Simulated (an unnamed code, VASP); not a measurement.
One calculation of MnO, two programs

The input INCAR:

```
SYSTEM = MnO
PREC = Accurate
ENCUT = 520
EDIFF = 1E-7
ISMEAR = 0
SIGMA = 0.05
LREAL = .False.
LASPH = .True.
NELM = 150
ALGO = Normal
ISIF = 2
LWAVE = .False.
LCHARG = .False.
ISPIN = 2
MAGMOM = 4.47 4.47 0 0
LORBIT = 11
LMAXMIX = 4
LDAU = .True.
LDAUTYPE = 2
LDAUL = 2 -1
LDAUU = 3.9 0
LDAUJ = 0 0
LDAUPRINT = 1
GGA = PE
NBANDS = 31
```

Contents of KPOINTS:

```
Automatic mesh
0
Gamma
  6 6 4
  0 0 0
```

Contents of POSCAR:

```
MnO
1.0
    3.4583733530      0.0000000001      0.0000000000
   -1.7291866766      2.9950391795      0.0000000000
    0.0000000000      0.0000000000      5.1189405163
Mn O
2 2
Direct
    0.3333333333      0.6666666667     -0.0107137029
    0.6666666667      0.3333333333      0.4892862971
    0.3333333333      0.6666666667      0.3971437029
    0.6666666667      0.3333333333      0.8971437029
```

Input for the unnamed code:

```yaml
crystal:
  lattice:
    - [3.458373353, 1.0e-10, 0.0]
    - [-1.7291866766, 2.9950391795, 0.0]
    - [0.0, 0.0, 5.1189405163]
  atoms:
    - { symbol: Mn, position: [0.3333333333, 0.6666666667, -0.0107137029], spin: 4.47 }
    - { symbol: Mn, position: [0.6666666667, 0.3333333333, 0.4892862971], spin: 4.47 }
    - { symbol: O, position: [0.3333333333, 0.6666666667, 0.3971437029] }
    - { symbol: O, position: [0.6666666667, 0.3333333333, 0.8971437029] }
basis:
  ecutwfc: 420
  ecutrho_ratio: 4
kpoints:
  mp_grid: { grid: [6, 6, 4] }
hamiltonian:
  xc: pbe
  hubbard: { sites: [{ species: Mn, l: d, u_eff: 3.9 }] }
scf:
  occupations: { method: gaussian, width: 0.05 }
  lower_state_search: "off"
output:
  forces: true
  stress: true
  eigenvalues: true
  populations: true
  hubbard: { sites: [{ species: Mn, l: d }] }
  write_density: true
  write_potential: true
  elf: true
  volumetric_format: npy
magnetization:
  spin_polarized: true
checkpoint:
  read: start.run
  write: ck
  compress: false
  write_wavefunctions: false
  write_every: 100000
```

Alike in both runs: task single point; functional PBE; k mesh 6 × 6 × 4; occupations gaussian, width 0.05 eV; collinear spin; Hubbard terms Mn d U = 3.9 eV.

|  | VASP | unnamed code |
| --- | --- | --- |
| version | VASP 6.6.1 | unnamed code |
| potentials or method | VASP PAW PBE potentials, release 64 (Mn_pv, O) | scalar-relativistic, plane waves, PAW |
| plane-wave cutoff (eV) | 520 | 420 |
| valence electrons in the cell | 38 | 42 |

|  | VASP | unnamed code | unnamed code less VASP |
| --- | --- | --- | --- |
| gap on the k mesh at the Fermi level (eV) | none | none | - |
| pressure (GPa) | 8.8 | 9.0 | +0.24 |
| traceless stress, the component that is largest in VASP (GPa) | -0.40 | -0.09 | +0.317 |
| rms of the force components (eV/Å) | 0.020 | 0.002 | -0.0180 |
| net moment per atom (μB) | 2.50 | 2.50 | 0.000 |
| size of the moment on the site where the two differ most (μB) | 4.59 | 4.06 | -0.531 |

Site moments also hang on the region over which each program counts them. The programs project onto different local orbitals, so the same U acts differently, and such runs can settle in different states. Atom by atom the forces differ by 0.018 eV/Å (rms over components). A gap of «none» marks a metal or a gap that the smearing closes. VASP's potentials hold 38 valence electrons a cell and the unnamed code's 42, so a difference there can come from the potentials and not from the codes. The unnamed code's warnings: filled band counts differ across k points, saved state not lowest, stability check not made.

Run times:

|  | unnamed code | VASP |
| --- | --- | --- |
| wall time | 1.7 s | not given |
| run on | 4 threads | 1 core |
| processor | Arm Neoverse V2 | AMD EPYC 7R43 (Zen 3) |
| launch command | `dft run input.yaml --threads 4 --pin off --max-ram 8192MiB --backend cpu --events-out ev --progress --plain --runs-dir out` | `mpirun -np 1 vasp_std > vasp.out` |

Each run was timed once on a host shared with other jobs, which can slow it. A run may also have computed things that aren't shown. The unnamed code was a development build.
